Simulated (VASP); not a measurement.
# RbBaAl (P4/mmm) in VASP: single point with PBE

Aim: the single point of RbBaAl with PBE.

All numbers are computed with VASP 6.6.1; they aren't measurements. Logs are shortened: lines on timing, memory, paths and dates and some standing lists are left out, and cuts for length are marked.

### 1 The cell of the first run

It takes space group P4/mmm (No. 123, tetragonal). Conventional cell: a = 4.719 Å, b = 4.719 Å, c = 8.159 Å, α = 90.00°, β = 90.00°, γ = 90.00°. Rb (site symmetry 4/mmm) has 2 Ba at 4.08 Å and 4 Rb at 4.72 Å and 8 Al at 5.27 Å within 5.4 Å. Ba (site symmetry 4/mmm) has 4 Al at 3.34 Å and 2 Rb at 4.08 Å within 4.4 Å. Al (site symmetry 4/mmm) has 4 Ba at 3.34 Å within 4.4 Å.

### 2 Single point, PBE

INCAR reads:

```
PREC = Accurate
ENCUT = 500
EDIFF = 1E-6
ISMEAR = 0
SIGMA = 0.1
LREAL = False
LASPH = True
NELM = 120
ALGO = Normal
ISIF = 2
LWAVE = False
LCHARG = False
GGA = PE
NBANDS = 18
GGA_COMPAT = False
```

KPOINTS reads:

```
regular mesh
0
Gamma
  10 10 6
```

POSCAR reads:

```
RbBaAl
1.0
    4.7194214654      0.0000000000      0.0000000000
    0.0000000000      4.7194214654      0.0000000000
    0.0000000000      0.0000000000      8.1593168494
Rb Ba Al
1 1 1
Direct
    0.5000000000      0.5000000000      0.5000000000
    0.5000000000      0.5000000000      0.0000000000
    0.0000000000      0.0000000000      0.0000000000
```

Potentials or basis: VASP PAW PBE potentials, release 64 (Rb_sv, Ba_sv, Al).

Started as:

```
$ cat potpaw_PBE.64/Rb_sv/POTCAR potpaw_PBE.64/Ba_sv/POTCAR potpaw_PBE.64/Al/POTCAR > POTCAR
$ mpirun -np 1 vasp_std > vasp.out
```

OUTCAR:

```text
PREC = Accurate
   ENCUT = 500
   EDIFF = 1E-6
   ISMEAR = 0
   LREAL = False
   LASPH = True
   NELM = 120
   ISIF = 2
   GGA = PE

 ion  position               nearest neighbor table
   1  0.500  0.500  0.500-   2 4.08   2 4.08
   2  0.500  0.500  0.000-   3 3.34   3 3.34   3 3.34   3 3.34   1 4.08   1 4.08
   3  0.000  0.000  0.000-   2 3.34   2 3.34   2 3.34   2 3.34

  LATTYP: Found a simple tetragonal cell.
 ALAT       =     4.7194214654
 C/A-ratio  =     1.7288807345

  Lattice vectors:

 A1 = (   4.7194214654,   0.0000000000,   0.0000000000)
 A2 = (   0.0000000000,   4.7194214654,   0.0000000000)
 A3 = (   0.0000000000,   0.0000000000,   8.1593168494)

Analysis of symmetry for initial positions (statically):
=====================================================================
 Subroutine PRICEL returns:
 Original cell was already a primitive cell.

 Routine SETGRP: Setting up the symmetry group for a
 simple tetragonal supercell.

 Subroutine GETGRP returns: Found 16 space group operations
 (whereof 16 operations were pure point group operations)
 out of a pool of 16 trial point group operations.

The static configuration has the point symmetry D_4h.

Analysis of symmetry for dynamics (positions and initial velocities):
=====================================================================
 Subroutine PRICEL returns:
 Original cell was already a primitive cell.

 Routine SETGRP: Setting up the symmetry group for a
 simple tetragonal supercell.

 Subroutine GETGRP returns: Found 16 space group operations
 (whereof 16 operations were pure point group operations)
 out of a pool of 16 trial point group operations.

The dynamic configuration has the point symmetry D_4h.

 Subroutine INISYM returns: Found 16 space group operations
 (whereof 16 operations are pure point group operations),
 and found     1 'primitive' translations

----------------------------------------------------------------------------------------

                                     Primitive cell

  volume of cell :     181.7320

  direct lattice vectors                    reciprocal lattice vectors
     4.719421465  0.000000000  0.000000000     0.211890378  0.000000000  0.000000000
     0.000000000  4.719421465  0.000000000     0.000000000  0.211890378  0.000000000
     0.000000000  0.000000000  8.159316849     0.000000000  0.000000000  0.122559280

  length of vectors
     4.719421465  4.719421465  8.159316849     0.211890378  0.211890378  0.122559280

  position of ions in fractional coordinates (direct lattice)
     0.500000000  0.500000000  0.500000000
     0.500000000  0.500000000  0.000000000
     0.000000000  0.000000000  0.000000000

  ion indices of the primitive-cell ions
   primitive index   ion index
                 1           1
                 2           2
                 3           3

----------------------------------------------------------------------------------------

 KPOINTS: regular mesh

Automatic generation of k-mesh.
 Grid dimensions read from file:
 generate k-points for:   10   10    6

 Generating k-lattice:

  Cartesian coordinates                     Fractional coordinates (reciprocal lattice)
     0.021189038  0.000000000  0.000000000     0.100000000  0.000000000  0.000000000
     0.000000000  0.021189038  0.000000000     0.000000000  0.100000000  0.000000000
     0.000000000  0.000000000  0.020426547     0.000000000  0.000000000  0.166666667

  Length of vectors
     0.021189038  0.021189038  0.020426547

  Shift w.r.t. Gamma in fractional coordinates (k-lattice)
     0.000000000  0.000000000  0.000000000

 Subroutine IBZKPT returns following result:
 ===========================================

 Found     84 irreducible k-points:

 Following reciprocal coordinates:
            Coordinates               Weight
  0.000000  0.000000  0.000000      1.000000
  0.100000  0.000000  0.000000      4.000000
  0.200000  0.000000  0.000000      4.000000
  0.300000  0.000000  0.000000      4.000000
  0.400000  0.000000  0.000000      4.000000
  0.500000  0.000000  0.000000      2.000000
[... 16 lines left out ...]
  0.100000  0.000000  0.166667      8.000000
  0.200000  0.000000  0.166667      8.000000
 [... further k-points ...]
   k-points           NKPTS =     84   k-points in BZ     NKDIM =     84   number of bands    NBANDS=     18
   number of dos      NEDOS =    301   number of ions     NIONS =      3
   total plane-waves  NPLWV =  77760
   dimension x,y,z NGX =    36 NGY =   36 NGZ =   60
   dimension x,y,z NGXF=    72 NGYF=   72 NGZF=  120
   ions per type =               1   1   1
   NGX,Y,Z   is equivalent  to a cutoff of  12.68, 12.68, 12.22 a.u.
   NGXF,Y,Z  is equivalent  to a cutoff of  25.36, 25.36, 24.45 a.u.
 SYSTEM =  unknown system
   PREC   = accura    normal or accurate (medium, high low for compatibility)
   ISTART =      0    job   : 0-new  1-cont  2-samecut
   ICHARG =      2    charge: 1-file 2-atom 10-const
   ISPIN  =      1    spin polarized calculation?
   LNONCOLLINEAR =      F non collinear calculations
   LSORBIT =      F    spin-orbit coupling
   LASPH  =      T    aspherical Exc in radial PAW
   ENCUT  =  500.0 eV  36.75 Ry    6.06 a.u.   8.60  8.60 14.88*2*pi/ulx,y,z
   NELM   =    120;   NELMIN=  2; NELMDL= -5     # of ELM steps
   EDIFF  = 0.1E-05   stopping-criterion for ELM
   LREAL  =      F    real-space projection
   EDIFFG = 0.1E-04   stopping-criterion for IOM
   NSW    =      0    number of steps for IOM
   IBRION =     -1    ionic relax: 0-MD 1-quasi-New 2-CG
   NFREE  =      0    steps in history (QN), initial steepest desc. (CG)
   ISIF   =      2    stress and relaxation
   ISYM   =      2    0-nonsym 1-usesym 2-fastsym
   POTIM  = 0.5000    time-step for ionic-motion
   TEBEG  =    0.0;   TEEND  =   0.0 temperature during run
   PSTRESS=    0.0 pullay stress
   NELECT =      22.0000    total number of electrons
   NUPDOWN=      -1.0000    fix difference up-down
   EMIN   =  10.00;   EMAX   =-10.00  energy-range for DOS
   EFERMI =   0.00;   METHOD = LEGACY
   ISMEAR =     0;   SIGMA  =   0.10  broadening in eV -4-tet -1-fermi 0-gaus
   EFERMI_NEDOS =   21; number of points for ismear=-14 and -15
   IALGO  =     38    algorithm
   IMIX   =      4    mixing-type and parameters
     AMIX     =   0.40;   BMIX     =  1.00
     AMIX_MAG =   1.60;   BMIX_MAG =  1.00
  volume/ion in A,a.u.               =      60.58       408.80
  Fermi-wavevector in a.u.,A,eV,Ry     =   0.809851  1.530397  8.923505  0.655859
  Thomas-Fermi vector in A             =   1.918919
   LORBIT       =      0    0 simple, 1 ext, 2 COOP (PROOUT), +10 PAW based schemes
   GGA     = PE    functional components
   LHFCALC =     F    Hartree Fock is set to
   AEXX    =    0.0000 exact exchange contribution
   IVDW    =     0    specifies the selected vdW correction
   LEPSILON=     F    determine dielectric tensor
   LRPA    =     F    only Hartree local field effects (RPA)
 non-spin polarized calculation
 Gauss-broadening in eV      SIGMA  =   0.10
  energy-cutoff  :      500.00
  volume of cell :      181.73
 maximum number of plane-waves:      4638
 NGX is ok and might be reduce to    36

 number of electron      22.0000001 magnetization

 Free energy of the ion-electron system (eV)
  ---------------------------------------------------
  ext. energy  EPLUGINS =         0.00000000
  ---------------------------------------------------
  free energy    TOTEN  =        -5.26713857 eV

  energy without entropy =       -5.24313863  energy(sigma->0) =       -5.25513860

 E-fermi :   0.8764     XC(G=0):  -6.5148

 val. band max:        0.8618525015   @ k =   0.5000   0.4000   0.1667
 cond. band min:       0.8797601545   @ k =   0.5000   0.4000   0.3333
 fundamental gap:      0.0179076530
 Fermi energy:         0.8763798412

 k-point     1 :       0.0000    0.0000    0.0000
  band No.  band energies     occupation
      1     -28.2096      2.00000
      2     -27.6484      2.00000
      3     -13.0792      2.00000
      4     -12.7699      2.00000
      5     -12.7699      2.00000
      6     -12.2766      2.00000
[... 10 lines left out ...]
     17       3.2536      0.00000
     18       3.5537      0.00000

 k-point     2 :       0.1000    0.0000    0.0000
  band No.  band energies     occupation
      1     -28.2093      2.00000
      2     -27.6477      2.00000
      3     -13.0774      2.00000
      4     -12.7901      2.00000
      5     -12.7677      2.00000
      6     -12.2759      2.00000
[... 10 lines left out ...]
     17       3.2885      0.00000
     18       3.8028      0.00000

 k-point     3 :       0.2000    0.0000    0.0000
  band No.  band energies     occupation
      1     -28.2085      2.00000
      2     -27.6458      2.00000
      3     -13.0727      2.00000
      4     -12.8424      2.00000
      5     -12.7620      2.00000
      6     -12.2739      2.00000
[... 10 lines left out ...]
     17       3.3852      0.00000
     18       3.7549      0.00000

 k-point     4 :       0.3000    0.0000    0.0000
  band No.  band energies     occupation
      1     -28.2075      2.00000
      2     -27.6434      2.00000
      3     -13.0670      2.00000
      4     -12.9054      2.00000
      5     -12.7548      2.00000
      6     -12.2812      2.00000
[... 375 lines left out ...]
      4     -12.7697      2.00000
      5     -12.7697      2.00000
      6     -12.2928      2.00000
[... 10 lines left out ...]
     17       3.3028      0.00000
     18       3.5547      0.00000

 k-point    23 :       0.1000    0.0000    0.1667
  band No.  band energies     occupation
      1     -28.2092      2.00000
      2     -27.6478      2.00000
      3     -13.0645      2.00000
      4     -12.7899      2.00000
      5     -12.7675      2.00000
      6     -12.2920      2.00000
[... 10 lines left out ...]
     17       3.3348      0.00000
     18       3.8021      0.00000

 k-point    24 :       0.2000    0.0000    0.1667
  band No.  band energies     occupation
      1     -28.2084      2.00000
      2     -27.6459      2.00000
      3     -13.0600      2.00000
      4     -12.8421      2.00000
      5     -12.7617      2.00000
      6     -12.2899      2.00000
[... 10 lines left out ...]
     17       3.4312      0.00000
     18       3.8467      0.00000

 [... further k-points ...]

------------------------ aborting loop because EDIFF is reached ----------------------------------------

  FORCE on cell =-STRESS in cart. coord.  units (eV):
  Direction    XX          YY          ZZ          XY          YZ          ZX
  --------------------------------------------------------------------------------------
  -------------------------------------------------------------------------------------
  Total        0.1134112      0.1134112      0.0225720      0.0000000      0.0000000      0.0000000
  in kB        0.9998512      0.9998512      0.1989984      0.0000000      0.0000000      0.0000000
  external PRESSURE =       0.7329003 kB  Pullay stress =       0.0000000 kB

 VOLUME and BASIS-vectors are now :
 -----------------------------------------------------------------------------
  energy-cutoff  :      500.00
  volume of cell :      181.73
      direct lattice vectors                 reciprocal lattice vectors
     4.719421465  0.000000000  0.000000000     0.211890378  0.000000000  0.000000000
     0.000000000  4.719421465  0.000000000     0.000000000  0.211890378  0.000000000
     0.000000000  0.000000000  8.159316849     0.000000000  0.000000000  0.122559280

 POSITION                                       TOTAL-FORCE (eV/Angst)
 -----------------------------------------------------------------------------------
      2.35971      2.35971      4.07966         0.000000      0.000000      0.000000
      2.35971      2.35971      0.00000         0.000000      0.000000      0.000000
      0.00000      0.00000      0.00000         0.000000      0.000000      0.000000
 -----------------------------------------------------------------------------------
    total drift:                                0.000000      0.000000      0.000000

  FREE ENERGIE OF THE ION-ELECTRON SYSTEM (eV)
  ---------------------------------------------------
  free  energy   TOTEN  =        -5.2671385673 eV

  energy  without entropy=       -5.2431386345  energy(sigma->0) =       -5.25513860
```

It took 3.4 min on 1 thread of Intel Xeon 8481C, shared host; peak memory 0.46 GiB.

Results:

```yaml
Free_energy: -5.2671 eV
Pressure: 0.1 GPa
Band_gap_on_the_k_mesh: zero (bands 11 and 12 overlap by 0.59 eV)
```

Stress tensor (GPa, compression positive):
```
0.10 0.00 0.00
0.00 0.10 0.00
0.00 0.00 0.02
```

Caveat: spin-orbit coupling is left out, which moves the levels of the heavy elements.
